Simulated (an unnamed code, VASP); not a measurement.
**Two plane-wave programs on Cu**

```
Cu
1.0
     1.21387   -3.95027    0.00000
     1.21387    3.95027    0.00000
     0.00000    0.00000    2.51421
Cu
2
Direct
  0.13404 0.86596 0.25000
  0.86596 0.13404 0.75000
```

Change from the starting cell: mode 4 frozen in at +0.000 Å, equal normal strain along x and y -0.0200.

Alike in both runs: task single point; functional PBE; k mesh 18 × 18 × 18; occupations gaussian, width 0.15 eV; no spin polarisation.

|  | VASP | unnamed code |
| --- | --- | --- |
| version | VASP 6.6.1 | unnamed code |
| potentials or method | VASP PAW PBE potentials, release 64 (Cu) | scalar-relativistic, plane waves, PAW |
| plane-wave cutoff (eV) | 520 | 520 |
| valence electrons in the cell | 22 | 38 |

|  | VASP | unnamed code | unnamed code less VASP |
| --- | --- | --- | --- |
| gap on the k mesh at the Fermi level (eV) | none | none | - |
| pressure (GPa) | 7.0 | 5.7 | -1.28 |
| traceless stress, the component that is largest in VASP (GPa) | -2.02 | -2.10 | -0.073 |
| rms of the force components (eV/Å) | 0.037 | 0.033 | -0.0032 |

Atom by atom the forces differ by 0.003 eV/Å (rms over components). A gap of «none» marks a metal or a gap that the smearing closes. VASP's potentials hold 22 valence electrons a cell and the unnamed code's 38, so a difference there can come from the potentials and not from the codes.

Cost of the runs:

- unnamed code: 32 s of wall time on 2 threads of an Arm Neoverse N1, started by `dft run input.yaml --threads 2 --pin off --max-ram 4096MiB --backend cpu --events-out ev --progress --plain --runs-dir out`.

Each time is that of a single run on a shared host, so it is rough. A run may also have computed things that aren't shown. The unnamed code was a development build.
